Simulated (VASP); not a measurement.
Write the native input for VASP 6.6.1 that does the following.

| Quantity | Value |
| --- | --- |
| Task | single point |
| Functional | PBE |
| Potentials or basis | VASP PAW PBE potentials, release 64 (Fe, O) |
| Cutoff | 520 eV |
| k mesh | 16 × 16 × 16 |
| Occupations | fermi-dirac, width 0.08 eV |
| Spin | collinear spin, ferromagnetic start |
| Starting moments | [3.0, 0.0] μB |
| Dipole correction | no |
| Further INCAR settings | ALGO = Normal; EDIFF = 1e-06; NBANDS = 18 |

The structure of FeO (rocksalt type) lies in POSCAR:

```
FeO
1.0
    0.0000000000      2.1762941916      2.1762941916
    2.1762941916      0.0000000000      2.1762941916
    2.1762941916      2.1762941916      0.0000000000
Fe O
1 1
Direct
    0.0000000000      0.0000000000      0.0000000000
    0.5000000000      0.5000000000      0.5000000000
```

The input as run:

INCAR

```
  PREC = Accurate
  ENCUT = 520
  EDIFF = 1E-6
  ISMEAR = -1
  SIGMA = 0.08
  LREAL = F
  LASPH = T
  NELM = 150
  ALGO = Normal
  ISIF = 2
  LWAVE = F
  LCHARG = T
  ISPIN = 2
  MAGMOM = 3 0
  LORBIT = 11
  LMAXMIX = 4
  GGA = PE
  LELF = T
  LVHAR = T
  NBANDS = 18
```

KPOINTS

```
Automatic mesh
0
Gamma
  16 16 16
```

Potentials or basis: VASP PAW PBE potentials, release 64 (Fe, O).

The run is started by

```bash
$ cat potpaw_PBE.64/Fe/POTCAR potpaw_PBE.64/O/POTCAR > POTCAR
$ mpirun -np 1 vasp_std > vasp.out
```

Results of the run:

The pressure is -5.1 GPa and the band gap on the k mesh is zero (filled and empty bands overlap). The net moment is 4.00 μB per cell and the site moments are Fe +3.62; O +0.30 μB. The valence electrons inside the program's atomic spheres are Fe 6.69; O 4.98.

Caveat: the cell stands under tension; a cell with one magnetic atom can't hold antiferromagnetic order, which such compounds often take; semilocal functionals often make such compounds metallic where correlation or magnetic order opens a gap, which also shifts bond lengths.

Wall time 100 s on 1 thread of Intel(R) Xeon(R) Platinum 8375C CPU @ 2.90GHz (Ice Lake), on a shared host, peak memory 0.21 GiB.
